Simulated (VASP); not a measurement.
# GdGa3Cu (P1) in VASP: single point with r2SCAN+U

Aim: the single point of GdGa3Cu with r2SCAN+U.

Everything below comes from runs of VASP 6.6.1. Logs are shortened: lines on timing, memory, paths and dates and some standing lists are left out, and cuts for length are marked.

### 1 The cell of the first run

The typed cell holds 5 atoms: a = 4.148 Å, b = 4.105 Å, c = 6.061 Å, α = 69.91°, β = 71.15°, γ = 91.00°.

### 2 Single point, r2SCAN+U

Contents of POSCAR:

```
GdGa3Cu
1.0
   -0.0358180000      4.1474490000      0.0309190000
    4.1048030000     -0.0358180000     -0.0252340000
    2.0667550000      2.0162840000     -5.3293450000
Gd Cu Ga
1 1 3
Direct
    0.1261040000      0.1337270000      0.7533140000
    0.5282310000      0.5069650000      0.9609740000
    0.8280320000      0.3696870000      0.2818410000
    0.3375110000      0.8179080000      0.2554980000
    0.7660600000      0.7124940000      0.5230330000
```

Contents of INCAR.step1:

```
PREC = Accurate
ENCUT = 520
ISMEAR = -1
SIGMA = 0.1
LREAL = False
LASPH = True
NELM = 150
LMAXMIX = 6
LDAU = True
LDAUTYPE = 2
LDAUL = 3 2 -1
LDAUU = 2.39 4.73 0
LDAUJ = 0 0 0
NBANDS = 42
GGA = PE
ALGO = Normal
EDIFF = 1E-4
LWAVE = True
LCHARG = False
```

Contents of INCAR.step2:

```
PREC = Accurate
ENCUT = 520
EDIFF = 1E-7
ISMEAR = -1
SIGMA = 0.1
LREAL = False
LASPH = True
NELM = 150
ALGO = Normal
ISIF = 2
LWAVE = False
LCHARG = True
LMAXMIX = 6
LDAU = True
LDAUTYPE = 2
LDAUL = 3 2 -1
LDAUU = 2.39 4.73 0
LDAUJ = 0 0 0
LDAUPRINT = 1
METAGGA = R2SCAN
LMIXTAU = True
LELF = True
LVHAR = True
NBANDS = 42
ISTART = 1
```

Contents of KPOINTS:

```
Automatic mesh
0
Gamma
  5 5 4
  0.5 0 0
```

Potentials or basis: VASP PAW PBE potentials, release 64 (Gd, Cu, Ga_d).

Started as:

```console
> cat potpaw_PBE.64/Gd/POTCAR potpaw_PBE.64/Cu/POTCAR potpaw_PBE.64/Ga_d/POTCAR > POTCAR
> cp INCAR.step1 INCAR
> mpirun -np 1 vasp_std > vasp.out
> cp INCAR.step2 INCAR
> mpirun -np 1 vasp_std > vasp.out
```

OUTCAR:

```text
PREC = Accurate
   ENCUT = 520
   EDIFF = 1E-7
   ISMEAR = -1
   LREAL = False
   LASPH = True
   NELM = 150
   ISIF = 2
   METAGGA = R2SCAN
   ISTART = 1

 ion  position               nearest neighbor table
   1  0.126  0.134  0.753-   5 3.00   2 3.05   2 3.09   5 3.12   2 3.14   5 3.18   4 3.19   3 3.19

   2  0.528  0.507  0.961-   5 2.34   4 2.48   3 2.55   4 2.71   3 2.84   1 3.05   1 3.09   1 3.14

   3  0.828  0.370  0.282-   5 2.32   2 2.55   5 2.55   4 2.71   4 2.77   2 2.84   1 3.19
   4  0.338  0.818  0.255-   5 2.33   2 2.48   3 2.71   2 2.71   5 2.72   3 2.77   1 3.19
   5  0.766  0.712  0.523-   3 2.32   4 2.33   2 2.34   3 2.55   4 2.72   1 3.00   1 3.12   1 3.18

  LATTYP: Found a triclinic cell.
 ALAT       =    10.2272596695
 B/A-ratio  =     1.3115140236
 C/A-ratio  =     0.4013818911
 COS(alpha) =     0.0010155817
 COS(beta)  =     0.6062683046
 COS(gamma) =     0.7793715884

  Lattice vectors:

 A1 = (  -6.1786690000,   6.2353690000,  -5.2479580000)
 A2 = (  -0.0071110000,   8.2158350000, -10.6025370000)
 A3 = (  -4.1048030000,   0.0358180000,   0.0252340000)

Analysis of symmetry for initial positions (statically):
=====================================================================
 Subroutine PRICEL returns:
 Original cell was already a primitive cell.

 Routine SETGRP: Setting up the symmetry group for a
 triclinic supercell.

 Subroutine GETGRP returns: Found  1 space group operations
 (whereof  1 operations were pure point group operations)
 out of a pool of  2 trial point group operations.

The static configuration has the point symmetry C_1 .

Analysis of symmetry for dynamics (positions and initial velocities):
=====================================================================
 Subroutine PRICEL returns:
 Original cell was already a primitive cell.

 Routine SETGRP: Setting up the symmetry group for a
 triclinic supercell.

 Subroutine GETGRP returns: Found  1 space group operations
 (whereof  1 operations were pure point group operations)
 out of a pool of  2 trial point group operations.

The dynamic configuration has the point symmetry C_1 .

 Subroutine INISYM returns: Found  1 space group operations
 (whereof  1 operations are pure point group operations),
 and found     1 'primitive' translations

----------------------------------------------------------------------------------------

                                     Primitive cell

  volume of cell :      90.7625

  direct lattice vectors                    reciprocal lattice vectors
[... 155 lines left out ...]
  0.0755  0.0894  0.0704 -0.2569 -0.1815  0.2246 -0.1914
 -0.0933  0.0680  0.0519 -0.0305 -0.1311 -0.1914  0.8509

 occupancies and eigenvectors

  o =  0.0018  v = -0.0082 -0.0069 -0.0646  0.7087 -0.5802  0.3950  0.0285  0.0000  0.0000  0.0000  0.0000  0.0000  0.0000  0.0000      0.0000  0.0000  0.0000  0.0000  0.0000  0.0000  0.0000  0.0000  0.0000  0.0000  0.0000  0.0000  0.0000  0.0000
  o =  0.0018  v =  0.0000  0.0000  0.0000  0.0000  0.0000  0.0000  0.0000 -0.0082 -0.0069 -0.0646  0.7087 -0.5802  0.3950  0.0285      0.0000  0.0000  0.0000  0.0000  0.0000  0.0000  0.0000  0.0000  0.0000  0.0000  0.0000  0.0000  0.0000  0.0000
  o =  0.0023  v =  0.8240 -0.3639 -0.3233 -0.0411  0.1100  0.1792  0.1954  0.0000  0.0000  0.0000  0.0000  0.0000  0.0000  0.0000      0.0000  0.0000  0.0000  0.0000  0.0000  0.0000  0.0000  0.0000  0.0000  0.0000  0.0000  0.0000  0.0000  0.0000
  o =  0.0023  v =  0.0000  0.0000  0.0000  0.0000  0.0000  0.0000  0.0000  0.8240 -0.3639 -0.3233 -0.0411  0.1100  0.1792  0.1954      0.0000  0.0000  0.0000  0.0000  0.0000  0.0000  0.0000  0.0000  0.0000  0.0000  0.0000  0.0000  0.0000  0.0000
  o =  0.0026  v =  0.2956  0.0313 -0.0174 -0.0109 -0.5405 -0.7545 -0.2231  0.0000  0.0000  0.0000  0.0000  0.0000  0.0000  0.0000      0.0000  0.0000  0.0000  0.0000  0.0000  0.0000  0.0000  0.0000  0.0000  0.0000  0.0000  0.0000  0.0000  0.0000
  o =  0.0026  v =  0.0000  0.0000  0.0000  0.0000  0.0000  0.0000  0.0000  0.2956  0.0313 -0.0174 -0.0109 -0.5405 -0.7545 -0.2231      0.0000  0.0000  0.0000  0.0000  0.0000  0.0000  0.0000  0.0000  0.0000  0.0000  0.0000  0.0000  0.0000  0.0000
  o =  0.9024  v =  0.0000  0.0000  0.0000  0.0000  0.0000  0.0000  0.0000  0.0983  0.2648  0.1633  0.4931  0.3442 -0.3901  0.6163      0.0000  0.0000  0.0000  0.0000  0.0000  0.0000  0.0000  0.0000  0.0000  0.0000  0.0000  0.0000  0.0000  0.0000
  o =  0.9024  v =  0.0983  0.2648  0.1633  0.4931  0.3442 -0.3901  0.6163  0.0000  0.0000  0.0000  0.0000  0.0000  0.0000  0.0000      0.0000  0.0000  0.0000  0.0000  0.0000  0.0000  0.0000  0.0000  0.0000  0.0000  0.0000  0.0000  0.0000  0.0000
  o =  0.9378  v = -0.2987 -0.8915  0.1908  0.1349  0.0200 -0.2121  0.1267  0.0000  0.0000  0.0000  0.0000  0.0000  0.0000  0.0000      0.0000  0.0000  0.0000  0.0000  0.0000  0.0000  0.0000  0.0000  0.0000  0.0000  0.0000  0.0000  0.0000  0.0000
  o =  0.9378  v =  0.0000  0.0000  0.0000  0.0000  0.0000  0.0000  0.0000 -0.2987 -0.8915  0.1908  0.1349  0.0200 -0.2121  0.1267      0.0000  0.0000  0.0000  0.0000  0.0000  0.0000  0.0000  0.0000  0.0000  0.0000  0.0000  0.0000  0.0000  0.0000
  o =  0.9512  v =  0.0000  0.0000  0.0000  0.0000  0.0000  0.0000  0.0000 -0.2948 -0.0208 -0.8761  0.2072  0.2061 -0.2097 -0.1255      0.0000  0.0000  0.0000  0.0000  0.0000  0.0000  0.0000  0.0000  0.0000  0.0000  0.0000  0.0000  0.0000  0.0000
  o =  0.9512  v = -0.2948 -0.0208 -0.8761  0.2072  0.2061 -0.2097 -0.1255  0.0000  0.0000  0.0000  0.0000  0.0000  0.0000  0.0000      0.0000  0.0000  0.0000  0.0000  0.0000  0.0000  0.0000  0.0000  0.0000  0.0000  0.0000  0.0000  0.0000  0.0000
  o =  0.9564  v =  0.2187 -0.0360  0.2456  0.4379  0.4447 -0.0374 -0.7069  0.0000  0.0000  0.0000  0.0000  0.0000  0.0000  0.0000      0.0000  0.0000  0.0000  0.0000  0.0000  0.0000  0.0000  0.0000  0.0000  0.0000  0.0000  0.0000  0.0000  0.0000
  o =  0.9564  v =  0.0000  0.0000  0.0000  0.0000  0.0000  0.0000  0.0000  0.2187 -0.0360  0.2456  0.4379  0.4447 -0.0374 -0.7069      0.0000  0.0000  0.0000  0.0000  0.0000  0.0000  0.0000  0.0000  0.0000  0.0000  0.0000  0.0000  0.0000  0.0000

atom =   2  type =  2  l = 2

 onsite density matrix

spin component  1

  0.9400  0.0011  0.0004 -0.0010  0.0000
  0.0011  0.9316  0.0005  0.0007 -0.0027
  0.0004  0.0005  0.9340  0.0023 -0.0006
 -0.0010  0.0007  0.0023  0.9319  0.0014
  0.0000 -0.0027 -0.0006  0.0014  0.9347

spin component  2

  0.9400  0.0011  0.0004 -0.0010  0.0000
  0.0011  0.9316  0.0005  0.0007 -0.0027
  0.0004  0.0005  0.9340  0.0023 -0.0006
 -0.0010  0.0007  0.0023  0.9319  0.0014
  0.0000 -0.0027 -0.0006  0.0014  0.9347

 occupancies and eigenvectors

  o =  0.9289  v = -0.1207  0.6084  0.2607 -0.5824  0.4562  0.0000  0.0000  0.0000  0.0000  0.0000      0.0000  0.0000  0.0000  0.0000  0.0000  0.0000  0.0000  0.0000  0.0000  0.0000
  o =  0.9289  v =  0.0000  0.0000  0.0000  0.0000  0.0000 -0.1207  0.6084  0.2607 -0.5824  0.4562      0.0000  0.0000  0.0000  0.0000  0.0000  0.0000  0.0000  0.0000  0.0000  0.0000
  o =  0.9310  v =  0.0093  0.6326 -0.5028  0.5648  0.1672  0.0000  0.0000  0.0000  0.0000  0.0000      0.0000  0.0000  0.0000  0.0000  0.0000  0.0000  0.0000  0.0000  0.0000  0.0000
  o =  0.9310  v =  0.0000  0.0000  0.0000  0.0000  0.0000  0.0093  0.6326 -0.5028  0.5648  0.1672      0.0000  0.0000  0.0000  0.0000  0.0000  0.0000  0.0000  0.0000  0.0000  0.0000
  o =  0.9355  v =  0.0000  0.0000  0.0000  0.0000  0.0000 -0.0497 -0.0447 -0.7807 -0.5733 -0.2393      0.0000  0.0000  0.0000  0.0000  0.0000  0.0000  0.0000  0.0000  0.0000  0.0000
  o =  0.9355  v = -0.0497 -0.0447 -0.7807 -0.5733 -0.2393  0.0000  0.0000  0.0000  0.0000  0.0000      0.0000  0.0000  0.0000  0.0000  0.0000  0.0000  0.0000  0.0000  0.0000  0.0000
  o =  0.9364  v =  0.0000  0.0000  0.0000  0.0000  0.0000 -0.1714  0.4541  0.2605 -0.0270 -0.8342      0.0000  0.0000  0.0000  0.0000  0.0000  0.0000  0.0000  0.0000  0.0000  0.0000
  o =  0.9364  v = -0.1714  0.4541  0.2605 -0.0270 -0.8342  0.0000  0.0000  0.0000  0.0000  0.0000      0.0000  0.0000  0.0000  0.0000  0.0000  0.0000  0.0000  0.0000  0.0000  0.0000
  o =  0.9403  v = -0.9765 -0.1466 -0.0429  0.1113  0.1038  0.0000  0.0000  0.0000  0.0000  0.0000      0.0000  0.0000  0.0000  0.0000  0.0000  0.0000  0.0000  0.0000  0.0000  0.0000
  o =  0.9403  v =  0.0000  0.0000  0.0000  0.0000  0.0000 -0.9765 -0.1466 -0.0429  0.1113  0.1038      0.0000  0.0000  0.0000  0.0000  0.0000  0.0000  0.0000  0.0000  0.0000  0.0000

 number of electron      68.0000009 magnetization

 Free energy of the ion-electron system (eV)
  ---------------------------------------------------
  ext. energy  EPLUGINS =         0.00000000
  ---------------------------------------------------
  free energy    TOTEN  =       -77.84598509 eV

  energy without entropy =      -77.72804549  energy(sigma->0) =      -77.78701529

 E-fermi :   5.3968     XC(G=0): -12.3084

 val. band max:        5.3909030855   @ k =  -0.3000   0.2000   0.5000
 cond. band min:       5.4400013102   @ k =  -0.3000  -0.2000   0.2500
 fundamental gap:      0.0490982247
 Fermi energy:         5.3968050811

 k-point     1 :       0.1000    0.0000   -0.0000
  band No.  band energies     occupation
      1     -37.3776      2.00000
      2     -15.1579      2.00000
      3     -15.0197      2.00000
      4     -15.0050      2.00000
      5     -10.3748      2.00000
      6     -10.3204      2.00000
[... 1069 lines left out ...]
     41       9.5461      0.00000
     42       9.8540      0.00000

 [... further k-points ...]
[... 5 lines left out ...]
  --------------------------------------------------------------------------------------
  -------------------------------------------------------------------------------------
  Total        3.5350100      0.9438554      3.2375527      0.3858560      0.5815167     -1.2776246
  in kB       62.4014938     16.6613355     57.1506526      6.8112932     10.2651790    -22.5531707
  external PRESSURE =      45.4044940 kB  Pullay stress =       0.0000000 kB

 VOLUME and BASIS-vectors are now :
 -----------------------------------------------------------------------------
  energy-cutoff  :      520.00
  volume of cell :       90.76
      direct lattice vectors                 reciprocal lattice vectors
    -0.035818000  4.147449000  0.030919000     0.002663716  0.240449189  0.092003633
     4.104803000 -0.035818000 -0.025234000     0.244214724  0.001399086  0.095237399
     2.066755000  2.016284000 -5.329345000    -0.001140882  0.001388378 -0.187557488

 POSITION                                       TOTAL-FORCE (eV/Angst)
 -----------------------------------------------------------------------------------
      2.10132      2.03712     -4.01415        -0.588566     -0.006998     -0.559340
      4.04817      4.11025     -5.11782        -0.149849     -0.136309     -0.965063
      2.07033      3.98925     -1.48575        -1.512500     -0.090022      1.766638
      3.87331      1.88567     -1.37184         0.685076      1.466764      1.522260
      3.97819      4.20626     -2.78172         1.565839     -1.233436     -1.764495
 -----------------------------------------------------------------------------------
    total drift:                                0.010108      0.001026      0.007315

  FREE ENERGIE OF THE ION-ELECTRON SYSTEM (eV)
  ---------------------------------------------------
  free  energy   TOTEN  =       -77.8459850942 eV

  energy  without entropy=      -77.7280454906  energy(sigma->0) =      -77.78701529
```

It took 1.6 h on 1 thread of Intel Xeon 8259CL, shared host; peak memory 0.35 GiB.

Results:

```
Free energy            : -77.8460 eV
Pressure               : 4.5 GPa
Largest force          : 2.662 eV/Å
Band gap on the k mesh : zero (bands 34 and 35 overlap by 1.11 eV)
```

Forces in eV/Å, atoms in the order of the input:
```
Gd  -0.589 -0.007 -0.559
Cu  -0.150 -0.136 -0.965
Ga  -1.512 -0.090  1.767
Ga   0.685  1.467  1.522
Ga   1.566 -1.233 -1.764
```

Levels at points of the mesh, in eV from the Fermi level:
```tsv
k point	band 32	band 33	band 34	band 35	band 36	band 37
(0.50, 0.00, 0.00)	-0.44	-0.34	0.68	0.75	1.53	2.19
(0.50, 0.00, 0.50)	-0.39	-0.34	0.61	1.08	1.74	1.88
```

Eigenvalues of the final occupation matrices:
```tsv
site	spin	trace	eigenvalues
site 1 f	1	3.75	0.00 0.00 0.00 0.90 0.94 0.95 0.96
site 1 f	2	3.75	0.00 0.00 0.00 0.90 0.94 0.95 0.96
site 2 d	1	4.67	0.93 0.93 0.94 0.94 0.94
site 2 d	2	4.67	0.93 0.93 0.94 0.94 0.94
```

Caveat: the cell stands under pressure; the PAW data sets were made with another functional, which shifts forces and pressure a little; spin-orbit coupling is left out, which moves the levels of the heavy elements; U without spin polarisation on a metal has little footing. Spin polarisation is off, so any magnetic state and its effect on volume and gap are missing.

The gap in the log of VASP goes by the Fermi energy; the results here count the filled bands.